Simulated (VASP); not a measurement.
A run of VASP 6.6.1 is set up as follows.

The input INCAR:

```
ALGO = Normal
EDIFF = 1E-7
ENCUT = 520
GGA = PS
ISIF = 2
ISMEAR = 0
LASPH = True
LCHARG = False
LREAL = False
LWAVE = False
NBANDS = 20
NELM = 80
PREC = Accurate
SIGMA = 0.15
```

KPOINTS

```
k-points
0
Gamma
  18 18 10
```

Contents of POSCAR:

```
Ta2N
1.0
    3.1386271262      0.0000000000      0.0000000000
   -1.5693135631      2.7181308243      0.0000000000
    0.0000000000      0.0000000000      4.9185348182
Ta N
2 1
Direct
    0.6666666667      0.3333333333      0.7463700642
    0.3333333333      0.6666666667      0.2536299358
    0.0000000000      0.0000000000      0.0000000000
```

Potentials or basis: VASP PAW PBE potentials, release 64 (Ta_pv, N).

Run with:

```bash
$ cat potpaw_PBE.64/Ta_pv/POTCAR potpaw_PBE.64/N/POTCAR > POTCAR
$ mpirun -np 1 vasp_std > vasp.out
```

(1) Estimate the pressure.

(2) What does it give for the band gap on the k mesh?

(3) What does it give for the largest force?

Results:

(1) -15.1 GPa.

(2) zero (an odd number of electrons rules out a gap without spin polarisation).

(3) 0.283 eV/Å.

Caveat: the cell stands under tension; the PAW data sets were made with another functional, which shifts forces and pressure a little; spin-orbit coupling is left out, which moves the levels of the heavy elements.

The PBEsol single point behind this (3 atoms in its input) took 77 s of wall time on one MPI rank of Intel Xeon 6975P-C (Granite Rapids). The host was shared, so the time is rough.
